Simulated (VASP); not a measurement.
**InSb: single point with PBE**

Crystal: InSb.

```
In Sb
1.0
     0.10315    3.28428    3.28428
     3.28428    0.10315    3.28428
     3.28428    3.28428    0.10315
In Sb
1 1
Direct
  0.00261 0.00261 0.00261
  0.24739 0.24739 0.24739
```

This cell differs from its parent crystal: epitaxial 111 strain -3.0%.

```json
{
 "Program": "VASP 6.6.1",
 "Task": "single point",
 "Functional": "PBE",
 "Potentials or basis": "VASP PAW PBE potentials, release 64 (In_d, Sb)",
 "Cutoff": "500 eV",
 "k mesh": "6 × 6 × 6",
 "Occupations": "fermi-dirac, width 0.02 eV",
 "Spin": "no spin polarisation",
 "Dipole correction": "no",
 "Further INCAR settings": "ALGO = Normal; EDIFF = 1e-06; NBANDS = 16"
}
```

* Pressure: 3.5 GPa
* Largest force: 0.034 eV/Å
* Band gap on the k mesh: zero (filled and empty bands touch)

Forces in eV/Å, atoms in the order of the input:
```
In   0.020  0.020  0.020
Sb  -0.020 -0.020 -0.020
```

Stress tensor (GPa, compression positive):
```
 3.52 -0.92 -0.92
-0.92  3.52 -0.92
-0.92 -0.92  3.52
```

Levels at points of the mesh, in eV from the Fermi level:
```csv
k point,band 6,band 7,band 8,band 9,band 10,band 11,band 12,band 13
"(0.00, 0.00, 0.00)",-10.88,-0.46,-0.25,0.00,0.00,2.66,2.96,2.96
"(0.50, 0.00, 0.00)",-9.45,-5.74,-1.30,-1.09,0.28,3.60,3.67,5.90
"(0.50, 0.50, 0.00)",-8.88,-6.07,-2.55,-2.25,0.99,1.42,7.91,7.95
"(0.50, 0.50, 0.50)",-9.64,-5.87,-0.94,-0.94,0.83,3.87,3.87,6.15
```

It took 25 s on 1 thread of Intel(R) Xeon(R) Platinum 8375C CPU @ 2.90GHz (Ice Lake), with other jobs on the host, peak memory 0.21 GiB.

Caveat: the cell differs from its parent crystal (epitaxial 111 strain -3.0%); the cell stands under pressure; semilocal functionals underestimate gaps, and a narrow one can read as zero; spin-orbit coupling is left out, which moves the levels of the heavy elements.
